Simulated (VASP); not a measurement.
# Mg3ZnSi4P8 (P1) in VASP: further runs, part 2 of 2

VASP 6.6.1. Earlier steps stand in the parts before.

## (3) Single point, PBEsol

INCAR reads:

```
ALGO = Normal ; EDIFF = 1E-7
ENCUT = 520 ; GGA = PS
ISIF = 2 ; ISMEAR = -1
ISYM = 0 ; LASPH = True
LCHARG = False ; LREAL = Auto
LWAVE = False ; NBANDS = 186
NELM = 80 ; PREC = Accurate
SIGMA = 0.05
```

KPOINTS reads:

```
Automatic mesh
0
Gamma
  1 1 1
  0.25 0.25 0.25
```

POSCAR reads:

```
Mg3ZnSi4P8
1.0
   11.2755850000     -0.0000660000     -0.0000140000
   -0.0000660000     11.2755850000     -0.0000140000
   -0.0000120000     -0.0000120000     10.1729590000
Zn Mg Si P
4 12 16 32
Direct
    0.0010760000      0.0015960000      0.0005010000
    0.4989780000      0.7524450000      0.2474190000
    0.2516040000      0.0018310000      0.7529250000
    0.2516960000      0.2499680000      0.5029340000
    0.0020640000      0.5007440000      0.0011490000
    0.5009610000      0.0025240000      0.0002330000
    0.5010490000      0.5000630000      0.9970030000
    0.0026250000      0.2502100000      0.2486850000
    0.0007540000      0.7510930000      0.2493230000
    0.5002040000      0.2516380000      0.2501340000
    0.2504150000      0.5023060000      0.7495760000
    0.7492080000      0.0011170000      0.7502780000
    0.7509020000      0.4994080000      0.7493730000
    0.2503770000      0.7493820000      0.4994810000
    0.7527600000      0.2497840000      0.4983780000
    0.7530760000      0.7515170000      0.4967730000
    0.0000390000      0.0024290000      0.4992090000
    0.9994310000      0.4989930000      0.5002570000
    0.5035790000      0.0002400000      0.5003070000
    0.4967930000      0.5011170000      0.4981410000
    0.2522880000      0.0019710000      0.2518120000
    0.2473710000      0.5007920000      0.2483500000
    0.7490630000      0.0000400000      0.2491490000
    0.7492090000      0.5011500000      0.2489460000
    0.2529960000      0.2486080000      0.9993520000
    0.2527710000      0.7498590000      0.0013900000
    0.7528830000      0.2533180000      0.9999200000
    0.7498380000      0.7487170000      0.9994150000
    0.0013650000      0.2482870000      0.7493030000
    0.0017190000      0.7530150000      0.7520910000
    0.5007490000      0.2488220000      0.7512950000
    0.4981270000      0.7505940000      0.7508650000
    0.1422230000      0.1234740000      0.1233780000
    0.1423890000      0.6247730000      0.1262250000
    0.6418070000      0.1229910000      0.1241580000
    0.6406660000      0.6213390000      0.1263280000
    0.1106230000      0.1235470000      0.6253780000
    0.1077300000      0.6259520000      0.6250490000
    0.6069540000      0.1259580000      0.6276530000
    0.6078970000      0.6219600000      0.6269630000
    0.3557300000      0.3737180000      0.1284890000
    0.3587860000      0.8751740000      0.1264690000
    0.8550290000      0.3756000000      0.1272540000
    0.8564810000      0.8763220000      0.1260170000
    0.3730790000      0.1078860000      0.3749940000
    0.3740880000      0.6095830000      0.3733520000
    0.8764240000      0.1069970000      0.3724710000
    0.8734310000      0.6046990000      0.3784260000
    0.1251620000      0.3919310000      0.3732970000
    0.1238350000      0.8951750000      0.3720980000
    0.6266070000      0.3949360000      0.3749700000
    0.6210050000      0.8939870000      0.3769890000
    0.1252760000      0.3577910000      0.8764980000
    0.1271430000      0.8575050000      0.8747250000
    0.6247120000      0.3555990000      0.8719570000
    0.6237910000      0.8556710000      0.8756230000
    0.3942030000      0.3752550000      0.6264470000
    0.3916530000      0.8772410000      0.6238980000
    0.8956830000      0.3747520000      0.6214110000
    0.8930120000      0.8685440000      0.6257730000
    0.3761280000      0.1401150000      0.8760300000
    0.3748710000      0.6429190000      0.8774990000
    0.8769470000      0.1424100000      0.8758940000
    0.8770820000      0.6419150000      0.8772050000
```

Potentials or basis: VASP PAW PBE potentials, release 64 (Zn, Mg, Si, P).

Run with:

```bash
> cat potpaw_PBE.64/Zn/POTCAR potpaw_PBE.64/Mg/POTCAR potpaw_PBE.64/Si/POTCAR potpaw_PBE.64/P/POTCAR > POTCAR
> mpirun -np 1 vasp_std > vasp.out
```

OUTCAR:

```text
EDIFF = 1E-7
   ENCUT = 520
   GGA = PS
   ISIF = 2
   ISMEAR = -1
   ISYM = 0
   LASPH = True
   LREAL = Auto
   NELM = 80
   PREC = Accurate

 ion  position               nearest neighbor table
   1  0.001  0.002  0.001-  33 2.45  63 2.47  44 2.51  54 2.51
   2  0.499  0.752  0.247-  42 2.43  52 2.49  46 2.49  36 2.50
   3  0.252  0.002  0.753-  61 2.44  37 2.47  54 2.48  58 2.49
   4  0.252  0.250  0.503-  37 2.47  45 2.48  57 2.48  49 2.52
   5  0.002  0.501  0.001-  34 2.47  64 2.47  53 2.48  43 2.53
   6  0.501  0.003  0.000-  35 2.44  61 2.45  56 2.50  42 2.51
[... 56 lines left out ...]
  63  0.877  0.142  0.876-  29 2.25  27 2.26   1 2.47  12 2.50
  64  0.877  0.642  0.877-  28 2.25  30 2.27   5 2.47  13 2.51

IMPORTANT INFORMATION: All symmetrisations will be switched off!
NOSYMM: (Re-)initialisation of all symmetry stuff for point group C_1.

----------------------------------------------------------------------------------------

                                     Primitive cell

  volume of cell :    1293.3780

  direct lattice vectors                    reciprocal lattice vectors
    11.275585000 -0.000066000 -0.000014000     0.088687195  0.000000519  0.000000105
    -0.000066000 11.275585000 -0.000014000     0.000000519  0.088687195  0.000000105
    -0.000012000 -0.000012000 10.172959000     0.000000122  0.000000122  0.098299816

  length of vectors
    11.275585000 11.275585000 10.172959000     0.088687195  0.088687195  0.098299816

  position of ions in fractional coordinates (direct lattice)
     0.001076000  0.001596000  0.000501000
     0.498978000  0.752445000  0.247419000
     0.251604000  0.001831000  0.752925000
     0.251696000  0.249968000  0.502934000
     0.002064000  0.500744000  0.001149000
     0.500961000  0.002524000  0.000233000
[... 56 lines left out ...]
     0.876947000  0.142410000  0.875894000
     0.877082000  0.641915000  0.877205000

  ion indices of the primitive-cell ions
   primitive index   ion index
                 1           1
                 2           2
                 3           3
                 4           4
                 5           5
                 6           6
[... 56 lines left out ...]
                63          63
                64          64

[... 81 lines left out ...]
  volume of cell :     1293.38
 maximum number of plane-waves:     34827
   NGX = 41   NGY = 41   NGZ = 37

 number of electron     295.9999994 magnetization

 Free energy of the ion-electron system (eV)
  ---------------------------------------------------
  ext. energy  EPLUGINS =         0.00000000
  ---------------------------------------------------
  free energy    TOTEN  =      -326.71894735 eV

  energy without entropy =     -326.71894728  energy(sigma->0) =     -326.71894732

 E-fermi :   4.8166     XC(G=0):  -9.4202

 val. band max:        3.9400843649   @ k =   0.2500   0.2500   0.2500
 cond. band min:       5.7080141099   @ k =   0.2500   0.2500   0.2500
 fundamental gap:      1.7679297450
 Fermi energy:         4.8166224046

 k-point     1 :       0.2500    0.2500    0.2500
  band No.  band energies     occupation
      1      -8.2837      2.00000
      2      -7.9989      2.00000
      3      -7.9360      2.00000
      4      -7.8131      2.00000
      5      -7.6827      2.00000
      6      -7.6671      2.00000
[... 152 lines left out ...]
    159       6.6207      0.00000
    160       6.6873      0.00000

 k-point     2 :      -0.2500   -0.2500    0.2500
  band No.  band energies     occupation
      1      -8.2844      2.00000
      2      -7.9915      2.00000
      3      -7.9437      2.00000
      4      -7.8043      2.00000
      5      -7.7197      2.00000
      6      -7.6451      2.00000
[... 152 lines left out ...]
    159       6.6091      0.00000
    160       6.6709      0.00000
 [bands above 160 left out]

------------------------ aborting loop because EDIFF is reached ----------------------------------------

  FORCE on cell =-STRESS in cart. coord.  units (eV):
  Direction    XX          YY          ZZ          XY          YZ          ZX
  --------------------------------------------------------------------------------------
  -------------------------------------------------------------------------------------
  Total        1.0076335      1.0679830      4.4355056     -5.3558765      2.3610139      2.5590623
  in kB        1.2482102      1.3229683      5.4945010     -6.6346143      2.9247158      3.1700491
  external PRESSURE =       2.6885599 kB  Pullay stress =       0.0000000 kB

 VOLUME and BASIS-vectors are now :
 -----------------------------------------------------------------------------
  energy-cutoff  :      520.00
  volume of cell :     1293.38
      direct lattice vectors                 reciprocal lattice vectors
    11.275585000 -0.000066000 -0.000014000     0.088687195  0.000000519  0.000000105
    -0.000066000 11.275585000 -0.000014000     0.000000519  0.088687195  0.000000105
    -0.000012000 -0.000012000 10.172959000     0.000000122  0.000000122  0.098299816

 POSITION                                       TOTAL-FORCE (eV/Angst)
 -----------------------------------------------------------------------------------
      0.01213      0.01800      0.00510         0.023864     -0.142667      0.006024
      5.62622      8.48422      2.51697         0.035022     -0.154623      0.117522
      2.83697      0.02062      7.65947        -0.040064     -0.135872     -0.123659
      2.83800      2.81851      5.11632        -0.033560      0.035428     -0.068429
      0.02324      5.64618      0.01168        -0.145670     -0.196222      0.059294
      5.64863      0.02843      0.00236        -0.016816     -0.468135     -0.008703
[... 56 lines left out ...]
      9.88807      1.60569      8.91042         0.351860     -0.200926      0.301265
      9.88956      7.23790      8.92375         0.013296      0.489645     -0.138551
 -----------------------------------------------------------------------------------
    total drift:                                0.011953     -0.002235      0.017122

  FREE ENERGIE OF THE ION-ELECTRON SYSTEM (eV)
  ---------------------------------------------------
  free  energy   TOTEN  =      -326.7189473515 eV

  energy  without entropy=     -326.7189472814  energy(sigma->0) =     -326.71894732
```

OSZICAR:

```text
N       E                     dE             d eps       ncg     rms          rms(c)
DAV:   1     0.145537960104E+04    0.14554E+04   -0.11691E+05   744   0.139E+03
DAV:   2    -0.136701143814E+03   -0.15921E+04   -0.15085E+04   856   0.271E+02
DAV:   3    -0.329742002559E+03   -0.19304E+03   -0.19018E+03   894   0.100E+02
DAV:   4    -0.337576075847E+03   -0.78341E+01   -0.77770E+01   888   0.227E+01
DAV:   5    -0.337878506112E+03   -0.30243E+00   -0.30190E+00   960   0.411E+00    0.288E+01
DAV:   6    -0.327978922046E+03    0.98996E+01   -0.17048E+01  1112   0.425E+01    0.184E+01
DAV:   7    -0.326933640766E+03    0.10453E+01   -0.22141E+01   856   0.832E+00    0.621E+00
DAV:   8    -0.326755671649E+03    0.17797E+00   -0.90252E-01   904   0.226E+00    0.316E+00
DAV:   9    -0.326718352441E+03    0.37319E-01   -0.25654E-01   904   0.135E+00    0.827E-01
DAV:  10    -0.326718179551E+03    0.17289E-03   -0.19575E-02  1048   0.868E-01    0.353E-01
DAV:  11    -0.326718561026E+03   -0.38148E-03   -0.35780E-03  1040   0.408E-01    0.198E-01
DAV:  12    -0.326718871582E+03   -0.31056E-03   -0.11228E-03   880   0.945E-02    0.943E-02
DAV:  13    -0.326718941578E+03   -0.69996E-04   -0.10058E-04   992   0.591E-02    0.299E-02
DAV:  14    -0.326718946211E+03   -0.46335E-05   -0.42665E-05   928   0.284E-02    0.137E-02
DAV:  15    -0.326718946844E+03   -0.63284E-06   -0.87573E-06  1040   0.156E-02    0.546E-03
DAV:  16    -0.326718947152E+03   -0.30833E-06   -0.19481E-06   880   0.778E-03    0.381E-03
DAV:  17    -0.326718947356E+03   -0.20389E-06   -0.44600E-07   592   0.278E-03    0.192E-03
DAV:  18    -0.326718947351E+03    0.45929E-08   -0.15139E-07   480   0.182E-03
   1 F= -.32671895E+03 E0= -.32671895E+03  d E =-.700770E-07
```

stdout:

```text
POSCAR found type information on POSCAR ZnMgSiP
 POSCAR found :  4 types and      64 ions
 scaLAPACK will be used
 -----------------------------------------------------------------------------
|                                                                             |
|                                                                             |
|     You enforced a specific xc type in the INCAR file but a different       |
|     I HOPE YOU KNOW WHAT YOU ARE DOING!                                     |
|                                                                             |
 -----------------------------------------------------------------------------

 LDA part: xc-table for (Slater+PW92), standard interpolation
 POSCAR, INCAR and KPOINTS ok, starting setup
 FFT: planning ... GRIDC
 FFT: planning ... GRID_SOFT
 FFT: planning ... GRID
 WAVECAR not read
 entering main loop
```

Wall time 49 min (1 thread of Intel Xeon 8259CL, shared host); peak memory 1.2 GiB.

Results:

| Quantity | Value |
| --- | --- |
| Free energy | -326.7189 eV |
| Pressure | 0.3 GPa |
| Largest force | 1.268 eV/Å |
| Band gap on the k mesh | 1.77 eV |

Forces on the atoms (eV/Å):
```
Zn   0.024 -0.143  0.006
Zn   0.035 -0.155  0.118
Zn  -0.040 -0.136 -0.124
Zn  -0.034  0.035 -0.068
Mg  -0.146 -0.196  0.059
Mg  -0.017 -0.468 -0.009
Mg  -0.218 -0.268  0.154
Mg  -0.111 -0.065 -0.091
Mg  -0.188 -0.099  0.132
Mg   0.093 -0.108  0.130
Mg  -0.074 -0.203  0.016
Mg   0.182 -0.293  0.052
Mg   0.187 -0.063 -0.029
Mg  -0.165  0.318 -0.066
Mg  -0.213 -0.005 -0.002
Mg  -0.542 -0.208  0.099
Si  -0.005 -0.634  0.177
Si   0.538  0.247 -0.086
Si  -0.953  0.471  0.315
Si   0.528 -0.028  0.012
Si  -0.506 -0.321 -0.268
Si   0.392 -0.108  0.254
Si  -0.127  0.022  0.157
Si   0.075 -0.122  0.429
Si  -0.509  0.135  0.050
Si  -0.327  0.040  0.173
Si  -0.495 -0.608  0.047
Si  -0.137  0.050  0.203
Si   0.210  0.286  0.085
Si   0.028 -0.729 -0.055
Si  -0.350 -0.036 -0.219
Si   0.184 -0.097 -0.238
P    0.112 -0.408 -0.352
P    0.363  0.343 -0.219
P    0.710  0.611 -0.079
P   -0.116  1.184  0.041
P    0.713  0.095  0.055
P   -0.530 -0.051  0.015
P   -0.070 -0.062 -0.352
P   -0.688  0.443 -0.175
P   -0.144  0.143 -0.360
P    0.244 -0.296  0.270
P    0.098  0.126 -0.061
P    0.243  0.128 -0.552
P    0.162  0.447  0.699
P    0.389  0.031 -0.480
P   -0.224 -0.257  0.050
P    0.195 -0.128 -0.444
P    0.485 -0.090  0.631
P    0.155  0.221  0.255
P   -0.263  0.168  0.157
P    0.316 -0.582 -0.868
P    0.131 -0.563 -0.117
P    0.117  1.080  0.301
P    0.291 -0.216  0.310
P    0.082 -0.193  0.015
P   -0.464 -0.487 -0.335
P   -0.098  0.319  0.484
P    0.096 -0.367  0.515
P    0.397  1.175 -0.264
P   -0.464  0.035 -0.506
P    0.077  0.348 -0.211
P    0.352 -0.201  0.301
P    0.013  0.490 -0.139
```

Levels at points of the mesh, in eV from the valence-band top:
```csv
k point,band 146,band 147,band 148,band 149,band 150,band 151
"(0.25, 0.25, 0.25)",-0.16,-0.13,0.00,1.77,2.00,2.07
```

Caveat: the PAW data sets were made with another functional, which shifts forces and pressure a little; a shifted mesh leaves out Γ, where band edges can lie. A k mesh can miss the band edges.
